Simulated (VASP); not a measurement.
# NaHF2 (R3m) in VASP: further runs

NaHF2 is run at these levels: LDA; tasks: single point.

Program: VASP 6.6.1. These are calculated values, not measurements. Logs are shortened: lines on timing, memory, paths and dates and some standing lists are left out, and cuts for length are marked.

### 1 The cell of the first run

Symmetry: R3m, No. 160, trigonal system. The conventional cell has a = 3.395 Å, b = 3.395 Å, c = 13.712 Å, α = 90.00°, β = 90.00°, γ = 120.00°. Within 3.1 Å of Na (site symmetry 3m) lie 6 F at 2.27 to 2.33 Å and 6 H at 2.93 to 3.10 Å. Within 1.2 Å of H (site symmetry 3m) lie 1 F at 0.91 Å. Within 1.2 Å of F (site symmetry 3m) lie 1 H at 0.91 Å. F (site symmetry 3m) has 1 H at 1.25 Å within 1.7 Å.

### 2 Single point, LDA (shortest bond scaled by 0.8)

The input, INCAR:

```
PREC = Accurate
ENCUT = 520
EDIFF = 1E-7
ISMEAR = -1
SIGMA = 0.03
LREAL = F
LASPH = T
NELM = 100
ALGO = Normal
ISIF = 2
LWAVE = F
LCHARG = F
NBANDS = 19
```

The input, KPOINTS:

```
regular mesh
0
Gamma
  7 7 7
```

The input, POSCAR:

```
NaHF2
1.0
    1.6972920983      0.9799320498      4.5708320076
   -1.6972920983      0.9799320498      4.5708320076
    0.0000000000     -1.9598640997      4.5708320076
Na H F
1 1 2
Direct
    0.0000000000      0.0000000000      0.0000000000
    0.5082918820      0.5082918820      0.5082918820
    0.5746269380      0.5746269380      0.5746269380
    0.4170811800      0.4170811800      0.4170811800
```

Potentials or basis: VASP PAW LDA potentials, release 64 (Na_pv, H, F).

The run is started by

```console
cat potpaw_LDA.64/Na_pv/POTCAR potpaw_LDA.64/H/POTCAR potpaw_LDA.64/F/POTCAR > POTCAR
mpirun -np 1 vasp_std > vasp.out
```

OUTCAR:

```text
PREC = Accurate
   ENCUT = 520
   EDIFF = 1E-7
   ISMEAR = -1
   LREAL = F
   LASPH = T
   NELM = 100
   ISIF = 2

 ion  position               nearest neighbor table
   1  0.000  0.000  0.000-   4 2.27   4 2.27   4 2.27   3 2.33   3 2.33   3 2.33
   2  0.508  0.508  0.508-   3 0.91   4 1.25
   3  0.575  0.575  0.575-   2 0.91   1 2.33   1 2.33   1 2.33
   4  0.417  0.417  0.417-   2 1.25   1 2.27   1 2.27   1 2.27

  LATTYP: Found a trigonal (rhomboedric) cell.
 ALAT       =     4.9732858887
 COS(alpha) =     0.7670534280

  Lattice vectors:

 A1 = (   1.6972920983,   0.9799320498,   4.5708320076)
 A2 = (  -1.6972920983,   0.9799320498,   4.5708320076)
 A3 = (   0.0000000000,  -1.9598640997,   4.5708320076)

Analysis of symmetry for initial positions (statically):
=====================================================================
 Subroutine PRICEL returns:
 Original cell was already a primitive cell.

 Routine SETGRP: Setting up the symmetry group for a
 trigonal (rhombohedral) supercell.

 Subroutine GETGRP returns: Found  6 space group operations
 (whereof  6 operations were pure point group operations)
 out of a pool of 12 trial point group operations.

The static configuration has the point symmetry C_3v.

Analysis of symmetry for dynamics (positions and initial velocities):
=====================================================================
 Subroutine PRICEL returns:
 Original cell was already a primitive cell.

 Routine SETGRP: Setting up the symmetry group for a
 trigonal (rhombohedral) supercell.

 Subroutine GETGRP returns: Found  6 space group operations
 (whereof  6 operations were pure point group operations)
 out of a pool of 12 trial point group operations.

The dynamic configuration has the point symmetry C_3v.

 Subroutine INISYM returns: Found  6 space group operations
 (whereof  6 operations are pure point group operations),
 and found     1 'primitive' translations

----------------------------------------------------------------------------------------

                                     Primitive cell

  volume of cell :      45.6141

  direct lattice vectors                    reciprocal lattice vectors
     1.697292098  0.979932050  4.570832008     0.294586890  0.170079820  0.072926183
    -1.697292098  0.979932050  4.570832008    -0.294586890  0.170079820  0.072926183
     0.000000000 -1.959864100  4.570832008     0.000000000 -0.340159640  0.072926183

[... 81 lines left out ...]
   ISPIN  =      1    spin polarized calculation?
   LNONCOLLINEAR =      F non collinear calculations
   LSORBIT =      F    spin-orbit coupling
   LASPH  =      T    aspherical Exc in radial PAW
   ENCUT  =  520.0 eV  38.22 Ry    6.18 a.u.   9.25  9.25  9.25*2*pi/ulx,y,z
   NELM   =    100;   NELMIN=  2; NELMDL= -5     # of ELM steps
   EDIFF  = 0.1E-06   stopping-criterion for ELM
   LREAL  =      F    real-space projection
   EDIFFG = 0.1E-05   stopping-criterion for IOM
   NSW    =      0    number of steps for IOM
   IBRION =     -1    ionic relax: 0-MD 1-quasi-New 2-CG
   NFREE  =      0    steps in history (QN), initial steepest desc. (CG)
   ISIF   =      2    stress and relaxation
   ISYM   =      2    0-nonsym 1-usesym 2-fastsym
   POTIM  = 0.5000    time-step for ionic-motion
   TEBEG  =    0.0;   TEEND  =   0.0 temperature during run
   PSTRESS=    0.0 pullay stress
   NELECT =      22.0000    total number of electrons
   NUPDOWN=      -1.0000    fix difference up-down
   EMIN   =  10.00;   EMAX   =-10.00  energy-range for DOS
   EFERMI =   0.00;   METHOD = LEGACY
   ISMEAR =    -1;   SIGMA  =   0.03  broadening in eV -4-tet -1-fermi 0-gaus
   EFERMI_NEDOS =   21; number of points for ismear=-14 and -15
   IALGO  =     38    algorithm
   IMIX   =      4    mixing-type and parameters
     AMIX     =   0.40;   BMIX     =  1.00
     AMIX_MAG =   1.60;   BMIX_MAG =  1.00
  volume/ion in A,a.u.               =      11.40        76.95
  Fermi-wavevector in a.u.,A,eV,Ry     =   1.283855  2.426134 22.426267  1.648284
  Thomas-Fermi vector in A             =   2.416083
   LORBIT       =      0    0 simple, 1 ext, 2 COOP (PROOUT), +10 PAW based schemes
   GGA     = CA    functional components
   LHFCALC =     F    Hartree Fock is set to
   AEXX    =    0.0000 exact exchange contribution
   IVDW    =     0    specifies the selected vdW correction
   LEPSILON=     F    determine dielectric tensor
   LRPA    =     F    only Hartree local field effects (RPA)
 non-spin polarized calculation
  energy-cutoff  :      520.00
  volume of cell :       45.61
 maximum number of plane-waves:      1262
 NGX is ok and might be reduce to    40
   NGX = 19   NGY = 19   NGZ = 19

 number of electron      22.0000003 magnetization

 Free energy of the ion-electron system (eV)
  ---------------------------------------------------
  ext. energy  EPLUGINS =         0.00000000
  ---------------------------------------------------
  free energy    TOTEN  =       -18.21916484 eV

  energy without entropy =      -18.21916484  energy(sigma->0) =      -18.21916484

 E-fermi :  -2.7487     XC(G=0):  -9.0194

 val. band max:       -3.5215265263   @ k =   0.4286   0.4286   0.4286
 cond. band min:       2.7206127487   @ k =   0.0000   0.0000   0.0000
 fundamental gap:      6.2421392751
 Fermi energy:        -2.7486721732

 k-point     1 :       0.0000    0.0000    0.0000
  band No.  band energies     occupation
      1     -25.7550      2.00000
      2     -22.7788      2.00000
      3     -22.3366      2.00000
      4     -22.3366      2.00000
      5     -21.8018      2.00000
      6      -9.9375      2.00000
[... 505 lines left out ...]
      6      -9.6052      2.00000
[... 11 lines left out ...]
     18      16.2072      0.00000
     19      16.6114      0.00000

 [... further k-points ...]
[... 5 lines left out ...]
  --------------------------------------------------------------------------------------
  -------------------------------------------------------------------------------------
  Total       -0.6802459     -0.6802459      7.1446591      0.0000000     -0.0000000      0.0000000
  in kB      -23.8933735    -23.8933735    250.9533713      0.0000000     -0.0000000      0.0000000
  external PRESSURE =      67.7222081 kB  Pullay stress =       0.0000000 kB

 VOLUME and BASIS-vectors are now :
 -----------------------------------------------------------------------------
  energy-cutoff  :      520.00
  volume of cell :       45.61
      direct lattice vectors                 reciprocal lattice vectors
     1.697292098  0.979932050  4.570832008     0.294586890  0.170079820  0.072926183
    -1.697292098  0.979932050  4.570832008    -0.294586890  0.170079820  0.072926183
     0.000000000 -1.959864100  4.570832008     0.000000000 -0.340159640  0.072926183

 POSITION                                       TOTAL-FORCE (eV/Angst)
 -----------------------------------------------------------------------------------
      0.00000      0.00000      0.00000         0.000000     -0.000000      0.294163
      0.00000     -0.00000      6.96995         0.000000      0.000000     -5.998010
      0.00000     -0.00000      7.87957         0.000000     -0.000000      7.292114
      0.00000     -0.00000      5.71922         0.000000      0.000000     -1.588268
 -----------------------------------------------------------------------------------
    total drift:                               -0.000000     -0.000000      0.000387

  FREE ENERGIE OF THE ION-ELECTRON SYSTEM (eV)
  ---------------------------------------------------
  free  energy   TOTEN  =       -18.2191648402 eV

  energy  without entropy=      -18.2191648402  energy(sigma->0) =      -18.21916484
```

OSZICAR:

```text
N       E                     dE             d eps       ncg     rms          rms(c)
DAV:   1     0.190349292010E+03    0.19035E+03   -0.12023E+04  1683   0.127E+03
DAV:   2    -0.656117829417E+01   -0.19691E+03   -0.18659E+03  1749   0.360E+02
DAV:   3    -0.195646910315E+02   -0.13004E+02   -0.12948E+02  1909   0.935E+01
DAV:   4    -0.197252185441E+02   -0.16053E+00   -0.16046E+00  2063   0.111E+01
DAV:   5    -0.197271077905E+02   -0.18892E-02   -0.18892E-02  1884   0.118E+00    0.723E+00
DAV:   6    -0.182940532641E+02    0.14331E+01   -0.47802E+00  1902   0.162E+01    0.231E+00
DAV:   7    -0.182450391663E+02    0.49014E-01   -0.72589E-02  1868   0.240E+00    0.143E+00
DAV:   8    -0.182185610751E+02    0.26478E-01   -0.32729E-02  2100   0.235E+00    0.148E-01
DAV:   9    -0.182189594685E+02   -0.39839E-03   -0.41009E-03  1868   0.468E-01    0.890E-02
DAV:  10    -0.182191522519E+02   -0.19278E-03   -0.39063E-04  1878   0.204E-01    0.353E-02
DAV:  11    -0.182191647338E+02   -0.12482E-04   -0.94828E-05  2035   0.952E-02    0.122E-02
DAV:  12    -0.182191647290E+02    0.48267E-08   -0.12966E-05  2044   0.333E-02    0.647E-03
DAV:  13    -0.182191649901E+02   -0.26110E-06   -0.33687E-06  1876   0.178E-02    0.355E-03
DAV:  14    -0.182191648368E+02    0.15330E-06   -0.51473E-07  1899   0.615E-03    0.743E-04
DAV:  15    -0.182191648402E+02   -0.33838E-08   -0.22145E-08   959   0.139E-03
   1 F= -.18219165E+02 E0= -.18219165E+02  d E =-.506892E-12
```

stdout:

```text
POSCAR found type information on POSCAR NaH F
 POSCAR found :  3 types and       4 ions
 scaLAPACK will be used
 LDA part: xc-table for (Slater(with rela. corr.)+CA(PZ))
 , standard interpolation
 POSCAR, INCAR and KPOINTS ok, starting setup
 FFT: planning ... GRIDC
 FFT: planning ... GRID_SOFT
 FFT: planning ... GRID
 WAVECAR not read
 entering main loop
```

Run time: 70 s. Hardware: 1 thread of Intel Xeon Platinum 8488C (Sapphire Rapids), shared host; peak memory 0.2 GiB.

What came out:

```
Free energy            : -18.2192 eV
Pressure               : 6.8 GPa
Largest force          : 7.292 eV/Å
Band gap on the k mesh : 6.24 eV (least direct gap 6.31 eV)
```

Forces on the atoms (eV/Å):
```
Na   0.000  0.000  0.294
H    0.000  0.000 -5.998
F    0.000  0.000  7.292
F    0.000  0.000 -1.588
```

Stress tensor (GPa, compression positive):
```
-2.39  0.00  0.00
 0.00 -2.39  0.00
 0.00  0.00 25.10
```

Caveat: the cell differs from its parent crystal (shortest bond scaled by 0.8); the stress differs along the axes, from -2 to 25 GPa; forces of over 1 eV/Å act on the atoms, so gaps and moduli don't describe the material at rest. A k mesh can miss the band edges.

### 3 Single point, LDA (shortest bond scaled by 0.8)

The input, INCAR:

```
SYSTEM = NaHF2
  ALGO = Normal
  EDIFF = 1E-6
  ENCUT = 520
  ISIF = 2
  ISMEAR = -1
  LASPH = .TRUE.
  LCHARG = .TRUE.
  LELF = .TRUE.
  LREAL = .FALSE.
  LVHAR = .TRUE.
  LWAVE = .FALSE.
  NBANDS = 19
  NELM = 60
  PREC = Accurate
  SIGMA = 0.03
```

The input, KPOINTS:

```
k-points
0
G
  7 7 7
  0 0 0
```

POSCAR is that of step 2.

Potentials or basis: VASP PAW LDA potentials, release 64 (Na_pv, H, F).

The run is started by

```console
cat potpaw_LDA.64/Na_pv/POTCAR potpaw_LDA.64/H/POTCAR potpaw_LDA.64/F/POTCAR > POTCAR
mpirun -np 1 vasp_std > vasp.out
```

Run time: 66 s. Hardware: 1 thread of Intel Xeon Platinum 8488C (Sapphire Rapids), shared host; peak memory 0.19 GiB.

The run converged. Its results:

* Free energy: -18.2192 eV
* Pressure: 6.8 GPa
* Largest force: 7.292 eV/Å
* Band gap on the k mesh: 6.24 eV (least direct gap 6.31 eV)

Forces on the atoms (eV/Å):
```
Na   0.000  0.000  0.294
H    0.000  0.000 -5.998
F    0.000  0.000  7.292
F    0.000  0.000 -1.587
```

Stress tensor (GPa, compression positive):
```
-2.37  0.00  0.00
 0.00 -2.37  0.00
 0.00  0.00 25.12
```

Levels at points of the mesh, in eV from the valence-band top:
| k point | band 8 | band 9 | band 10 | band 11 | band 12 | band 13 | band 14 | band 15 |
| --- | --- | --- | --- | --- | --- | --- | --- | --- |
| (0.00, 0.00, 0.00) | -1.93 | -0.39 | -0.07 | -0.07 | 6.24 | 12.48 | 13.20 | 18.49 |

Caveat: the cell differs from its parent crystal (shortest bond scaled by 0.8); the stress differs along the axes, from -2 to 25 GPa; forces of over 1 eV/Å act on the atoms, so gaps and moduli don't describe the material at rest. A k mesh can miss the band edges.

### 4 Single point, LDA (shortest bond scaled by 0.8)

The input, INCAR:

```
SYSTEM = NaHF2
  PREC = Accurate
  ENCUT = 520
  EDIFF = 1E-6
  ISMEAR = -1
  SIGMA = 0.03
  LREAL = .False.
  LASPH = .True.
  NELM = 100
  ALGO = Normal
  ISIF = 2
  LWAVE = .False.
  LCHARG = .False.
  GGA = CA
  NBANDS = 19
```

The input, KPOINTS:

```
regular mesh
0
Gamma
  7 7 7
  0 0 0
```

POSCAR is that of step 3.

Potentials or basis: VASP PAW LDA potentials, release 64 (Na_pv, H, F).

The run is started by

```console
cat potpaw_LDA.64/Na_pv/POTCAR potpaw_LDA.64/H/POTCAR potpaw_LDA.64/F/POTCAR > POTCAR
mpirun -np 1 vasp_std > vasp.out
```

OUTCAR:

```text
SYSTEM = NaHF2
   PREC = Accurate
   ENCUT = 520
   EDIFF = 1E-6
   ISMEAR = -1
   LREAL = .False.
   LASPH = .True.
   NELM = 100
   ISIF = 2
   GGA = CA

 ion  position               nearest neighbor table
   1  0.000  0.000  0.000-   4 2.27   4 2.27   4 2.27   3 2.33   3 2.33   3 2.33
   2  0.508  0.508  0.508-   3 0.91   4 1.25
   3  0.575  0.575  0.575-   2 0.91   1 2.33   1 2.33   1 2.33
   4  0.417  0.417  0.417-   2 1.25   1 2.27   1 2.27   1 2.27

  LATTYP: Found a trigonal (rhomboedric) cell.
 ALAT       =     4.9732858887
 COS(alpha) =     0.7670534280

  Lattice vectors:

 A1 = (   1.6972920983,   0.9799320498,   4.5708320076)
 A2 = (  -1.6972920983,   0.9799320498,   4.5708320076)
 A3 = (   0.0000000000,  -1.9598640997,   4.5708320076)

Analysis of symmetry for initial positions (statically):
=====================================================================
 Subroutine PRICEL returns:
 Original cell was already a primitive cell.

 Routine SETGRP: Setting up the symmetry group for a
 trigonal (rhombohedral) supercell.

 Subroutine GETGRP returns: Found  6 space group operations
 (whereof  6 operations were pure point group operations)
 out of a pool of 12 trial point group operations.

The static configuration has the point symmetry C_3v.

Analysis of symmetry for dynamics (positions and initial velocities):
=====================================================================
 Subroutine PRICEL returns:
 Original cell was already a primitive cell.

 Routine SETGRP: Setting up the symmetry group for a
 trigonal (rhombohedral) supercell.

 Subroutine GETGRP returns: Found  6 space group operations
 (whereof  6 operations were pure point group operations)
[... 114 lines left out ...]
   POTIM  = 0.5000    time-step for ionic-motion
   TEBEG  =    0.0;   TEEND  =   0.0 temperature during run
   PSTRESS=    0.0 pullay stress
   NELECT =      22.0000    total number of electrons
   NUPDOWN=      -1.0000    fix difference up-down
   EMIN   =  10.00;   EMAX   =-10.00  energy-range for DOS
   EFERMI =   0.00;   METHOD = LEGACY
   ISMEAR =    -1;   SIGMA  =   0.03  broadening in eV -4-tet -1-fermi 0-gaus
   EFERMI_NEDOS =   21; number of points for ismear=-14 and -15
   IALGO  =     38    algorithm
   IMIX   =      4    mixing-type and parameters
     AMIX     =   0.40;   BMIX     =  1.00
     AMIX_MAG =   1.60;   BMIX_MAG =  1.00
  volume/ion in A,a.u.               =      11.40        76.95
  Fermi-wavevector in a.u.,A,eV,Ry     =   1.283855  2.426134 22.426267  1.648284
  Thomas-Fermi vector in A             =   2.416083
   LORBIT       =      0    0 simple, 1 ext, 2 COOP (PROOUT), +10 PAW based schemes
   GGA     = CA    functional components
   LHFCALC =     F    Hartree Fock is set to
   AEXX    =    0.0000 exact exchange contribution
   IVDW    =     0    specifies the selected vdW correction
   LEPSILON=     F    determine dielectric tensor
   LRPA    =     F    only Hartree local field effects (RPA)
 non-spin polarized calculation
  energy-cutoff  :      520.00
  volume of cell :       45.61
 maximum number of plane-waves:      1262
 NGX is ok and might be reduce to    40
   NGX = 19   NGY = 19   NGZ = 19

 number of electron      22.0000003 magnetization

 Free energy of the ion-electron system (eV)
  ---------------------------------------------------
  ext. energy  EPLUGINS =         0.00000000
  ---------------------------------------------------
  free energy    TOTEN  =       -18.21916499 eV

  energy without entropy =      -18.21916499  energy(sigma->0) =      -18.21916499

 E-fermi :  -2.7484     XC(G=0):  -9.0192

 val. band max:       -3.5217687901   @ k =   0.4286   0.4286   0.4286
 cond. band min:       2.7207081114   @ k =   0.0000   0.0000   0.0000
 fundamental gap:      6.2424769014
 Fermi energy:        -2.7484179709

 k-point     1 :       0.0000    0.0000    0.0000
  band No.  band energies     occupation
      1     -25.7547      2.00000
      2     -22.7790      2.00000
      3     -22.3368      2.00000
      4     -22.3368      2.00000
      5     -21.8020      2.00000
      6      -9.9372      2.00000
[... 505 lines left out ...]
      6      -9.6049      2.00000
[... 11 lines left out ...]
     18      16.2074      0.00000
     19      16.6116      0.00000

 [... further k-points ...]
[... 5 lines left out ...]
  --------------------------------------------------------------------------------------
  -------------------------------------------------------------------------------------
  Total       -0.6759799     -0.6759799      7.1508502      0.0000000     -0.0000000      0.0000000
  in kB      -23.7435316    -23.7435316    251.1708302      0.0000000     -0.0000000      0.0000000
  external PRESSURE =      67.8945890 kB  Pullay stress =       0.0000000 kB

 VOLUME and BASIS-vectors are now :
 -----------------------------------------------------------------------------
  energy-cutoff  :      520.00
  volume of cell :       45.61
      direct lattice vectors                 reciprocal lattice vectors
     1.697292098  0.979932050  4.570832008     0.294586890  0.170079820  0.072926183
    -1.697292098  0.979932050  4.570832008    -0.294586890  0.170079820  0.072926183
     0.000000000 -1.959864100  4.570832008     0.000000000 -0.340159640  0.072926183

 POSITION                                       TOTAL-FORCE (eV/Angst)
 -----------------------------------------------------------------------------------
      0.00000      0.00000      0.00000         0.000000     -0.000000      0.293963
      0.00000     -0.00000      6.96995         0.000000      0.000000     -5.998316
      0.00000     -0.00000      7.87957         0.000000     -0.000000      7.291753
      0.00000     -0.00000      5.71922         0.000000      0.000000     -1.587399
 -----------------------------------------------------------------------------------
    total drift:                               -0.000000     -0.000000      0.002028

  FREE ENERGIE OF THE ION-ELECTRON SYSTEM (eV)
  ---------------------------------------------------
  free  energy   TOTEN  =       -18.2191649901 eV

  energy  without entropy=      -18.2191649901  energy(sigma->0) =      -18.21916499
```

Run time: 61 s. Hardware: 1 thread of Intel Xeon Platinum 8488C (Sapphire Rapids), shared host; peak memory 0.2 GiB.

Results:

```yaml
Free_energy: -18.2192 eV
Pressure: 6.8 GPa
Largest_force: 7.292 eV/Å
Band_gap_on_the_k_mesh: 6.24 eV (least direct gap 6.31 eV)
```

Forces on the atoms (eV/Å):
```
Na   0.000  0.000  0.294
H    0.000  0.000 -5.998
F    0.000  0.000  7.292
F    0.000  0.000 -1.587
```

Caveat: the cell differs from its parent crystal (shortest bond scaled by 0.8); the stress differs along the axes, from -2 to 25 GPa; forces of over 1 eV/Å act on the atoms, so gaps and moduli don't describe the material at rest.

(Part 1 of 2 ends here.)
